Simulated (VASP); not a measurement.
# Au (Fm-3m) in VASP: notebook, part 2 of 2

VASP 6.6.1. The steps go on from the part before.

## Step 4: Single point, PBE (14.41 Å³/atom)

This run uses another cell than the first one, of 14.41 Å³/atom.

Contents of INCAR:

```
SYSTEM = Au
ALGO = Normal ; EDIFF = 1E-6
ENCUT = 500 ; GGA = PE
GGA_COMPAT = .FALSE. ; ISIF = 2
ISMEAR = 0 ; LASPH = .TRUE.
LCHARG = .TRUE. ; LELF = .TRUE.
LREAL = .FALSE. ; LVHAR = .TRUE.
LWAVE = .FALSE. ; NBANDS = 12
NELM = 120 ; PREC = Accurate
SIGMA = 0.05
```

Contents of KPOINTS:

```
k-points
0
G
  22 22 22
  0 0 0
```

Contents of POSCAR:

```
Au
1.0
    0.0000000000      1.9314799356      1.9314799356
    1.9314799356      0.0000000000      1.9314799356
    1.9314799356      1.9314799356      0.0000000000
Au
1
Direct
    0.0000000000      0.0000000000      0.0000000000
```

On the command line:

```sh
> cat potpaw_PBE.64/Au/POTCAR > POTCAR
> mpirun -np 1 vasp_std > vasp.out
```

It took 28 s on 1 thread of Intel Xeon (Emerald Rapids), shared host; peak memory 0.17 GiB.

The run converged. Its results:

```
Free energy            : -2.7177 eV
Pressure               : 58.1 GPa
Band gap on the k mesh : zero (an odd number of electrons rules out a gap without spin polarisation)
```

Levels at points of the mesh, in eV from the Fermi level:
| k point | band 4 | band 5 | band 6 | band 7 | band 8 | band 9 |
| --- | --- | --- | --- | --- | --- | --- |
| (0.00, 0.00, 0.00) | -5.79 | -3.76 | -3.76 | 14.05 | 19.03 | 19.03 |
| (0.50, 0.00, 0.00) | -2.15 | -2.15 | -1.86 | 4.03 | 13.55 | 18.25 |
| (0.50, 0.50, 0.00) | -1.72 | -1.72 | 0.46 | 7.23 | 10.39 | 10.39 |

Caveat: the cell stands under pressure; spin-orbit coupling is left out, which moves the levels of the heavy elements.

## Step 5: Single point, PBE (9.49 Å³/atom)

This run uses another cell than the first one, of 9.49 Å³/atom.

Contents of INCAR:

```
PREC = Accurate
ENCUT = 500
EDIFF = 1E-6
ISMEAR = 0
SIGMA = 0.05
LREAL = False
LASPH = True
NELM = 120
ALGO = Normal
ISIF = 2
LWAVE = False
LCHARG = False
GGA = PE
NBANDS = 12
GGA_COMPAT = False
```

Contents of KPOINTS:

```
Automatic mesh
0
Gamma
  22 22 22
```

Contents of POSCAR:

```
Au
1.0
    0.0000000000      1.6806601453      1.6806601453
    1.6806601453      0.0000000000      1.6806601453
    1.6806601453      1.6806601453      0.0000000000
Au
1
Direct
    0.0000000000      0.0000000000      0.0000000000
```

Potentials or basis: VASP PAW PBE potentials, release 64 (Au).

On the command line:

```sh
> cat potpaw_PBE.64/Au/POTCAR > POTCAR
> mpirun -np 1 vasp_std > vasp.out
```

OUTCAR:

```text
PREC = Accurate
   ENCUT = 500
   EDIFF = 1E-6
   ISMEAR = 0
   LREAL = False
   LASPH = True
   NELM = 120
   ISIF = 2
   GGA = PE

 ion  position               nearest neighbor table
   1  0.000  0.000  0.000-

  LATTYP: Found a face centered cubic cell.
 ALAT       =     3.3613202906

  Lattice vectors:

 A1 = (   0.0000000000,   1.6806601453,   1.6806601453)
 A2 = (   1.6806601453,   0.0000000000,   1.6806601453)
 A3 = (   1.6806601453,   1.6806601453,   0.0000000000)

Analysis of symmetry for initial positions (statically):
=====================================================================
 Subroutine PRICEL returns:
 Original cell was already a primitive cell.

 Routine SETGRP: Setting up the symmetry group for a
 face centered cubic supercell.

 Subroutine GETGRP returns: Found 48 space group operations
 (whereof 48 operations were pure point group operations)
 out of a pool of 48 trial point group operations.

The static configuration has the point symmetry O_h .

Analysis of symmetry for dynamics (positions and initial velocities):
=====================================================================
 Subroutine PRICEL returns:
 Original cell was already a primitive cell.

 Routine SETGRP: Setting up the symmetry group for a
 face centered cubic supercell.

 Subroutine GETGRP returns: Found 48 space group operations
 (whereof 48 operations were pure point group operations)
 out of a pool of 48 trial point group operations.

The dynamic configuration has the point symmetry O_h .

 Subroutine INISYM returns: Found 48 space group operations
 (whereof 48 operations are pure point group operations),
 and found     1 'primitive' translations

----------------------------------------------------------------------------------------

                                     Primitive cell

  volume of cell :       9.4944

[... 112 lines left out ...]
   LHFCALC =     F    Hartree Fock is set to
   AEXX    =    0.0000 exact exchange contribution
   IVDW    =     0    specifies the selected vdW correction
   LEPSILON=     F    determine dielectric tensor
   LRPA    =     F    only Hartree local field effects (RPA)
 non-spin polarized calculation
 Gauss-broadening in eV      SIGMA  =   0.05
  energy-cutoff  :      500.00
  volume of cell :        9.49
 maximum number of plane-waves:       259
 NGX is ok and might be reduce to    18

 number of electron      11.0000000 magnetization

 Free energy of the ion-electron system (eV)
  ---------------------------------------------------
  ext. energy  EPLUGINS =         0.00000000
  ---------------------------------------------------
  free energy    TOTEN  =         3.97231435 eV

  energy without entropy =        3.97253140  energy(sigma->0) =        3.97242288

 E-fermi :  24.0116     XC(G=0): -16.4643

 val. band max:       23.9171499102   @ k =  -0.3182   0.1818   0.0000
 cond. band min:      24.0170860335   @ k =  -0.2727   0.2273   0.0909
 fundamental gap:      0.0999361233
 Fermi energy:        24.0115609692

 k-point     1 :       0.0000    0.0000    0.0000
  band No.  band energies     occupation
      1       5.2339      2.00000
      2      13.4435      2.00000
      3      13.4435      2.00000
      4      13.4435      2.00000
      5      17.5155      2.00000
      6      17.5155      2.00000
      7      34.3154      0.00000
      8      42.0622      0.00000
      9      42.0622      0.00000
     10      42.0622      0.00000
     11      49.3236      0.00000
     12      58.2394      0.00000
[... 331 lines left out ...]
 k-point    24 :      -0.4545    0.0455    0.0000
  band No.  band energies     occupation
      1       8.0597      2.00000
      2      13.1482      2.00000
      3      13.3373      2.00000
      4      18.2565      2.00000
      5      20.5536      2.00000
      6      21.5765      2.00000
      7      31.2413      0.00000
      8      34.4854      0.00000
      9      43.3218      0.00000
     10      43.7866      0.00000
     11      57.4912      0.00000
     12      58.3471      0.00000

 [... further k-points ...]

------------------------ aborting loop because EDIFF is reached ----------------------------------------

  FORCE on cell =-STRESS in cart. coord.  units (eV):
  Direction    XX          YY          ZZ          XY          YZ          ZX
  --------------------------------------------------------------------------------------
  -------------------------------------------------------------------------------------
  Total       31.4303352     31.4303352     31.4303352      0.0000000      0.0000000      0.0000000
  in kB     5303.8336674   5303.8336674   5303.8336674      0.0000000      0.0000000      0.0000000
  external PRESSURE =    5303.8336674 kB  Pullay stress =       0.0000000 kB

 VOLUME and BASIS-vectors are now :
 -----------------------------------------------------------------------------
  energy-cutoff  :      500.00
  volume of cell :        9.49
      direct lattice vectors                 reciprocal lattice vectors
     0.000000000  1.680660145  1.680660145    -0.297502146  0.297502146  0.297502146
     1.680660145  0.000000000  1.680660145     0.297502146 -0.297502146  0.297502146
     1.680660145  1.680660145  0.000000000     0.297502146  0.297502146 -0.297502146

 POSITION                                       TOTAL-FORCE (eV/Angst)
 -----------------------------------------------------------------------------------
      0.00000      0.00000      0.00000        -0.000000      0.000000     -0.000000
 -----------------------------------------------------------------------------------
    total drift:                               -0.000000     -0.000000      0.000000

  FREE ENERGIE OF THE ION-ELECTRON SYSTEM (eV)
  ---------------------------------------------------
  free  energy   TOTEN  =         3.9723143506 eV

  energy  without entropy=        3.9725314021  energy(sigma->0) =        3.97242288
```

stdout:

```text
POSCAR found type information on POSCAR Au
 POSCAR found :  1 types and       1 ions
 scaLAPACK will be used
 LDA part: xc-table for (Slater+PW92), standard interpolation
 POSCAR, INCAR and KPOINTS ok, starting setup
 FFT: planning ... GRIDC
 FFT: planning ... GRID_SOFT
 FFT: planning ... GRID
 WAVECAR not read
 entering main loop
```

Run time: 17 s. Hardware: 1 thread of Intel Xeon 8481C, shared host; peak memory 0.15 GiB.

What came out:

```
Free energy            : 3.9723 eV
Pressure               : 530.4 GPa
Band gap on the k mesh : zero (an odd number of electrons rules out a gap without spin polarisation)
```

Caveat: the cell stands under pressure; spin-orbit coupling is left out, which moves the levels of the heavy elements.

## Step 6: The runs side by side

| cell | gap on the mesh (eV) | pressure (GPa) |
| --- | --- | --- |
| a = 2.432 Å, angles 60.0°, 1 atom | none | 393.8 |
| a = 2.912 Å, angles 60.0°, 1 atom | none | 4.2 |
| a = 2.732 Å, angles 60.0°, 1 atom | none | 58.1 |
| a = 2.377 Å, angles 60.0°, 1 atom | none | 530.4 |

Alike in all rows: task single point; level PBE; potentials or basis VASP PAW PBE potentials, release 64 (Au); no spin polarisation; k mesh 22 × 22 × 22; cutoff (eV) 500; smearing gaussian 0.05 eV.

Caveats: the cell stands under pressure; spin-orbit coupling is left out, which moves the levels of the heavy elements.

Absolute energies hang on the potentials; compare differences alone.

The gap in the log of VASP goes by the Fermi energy; the results here count the filled bands.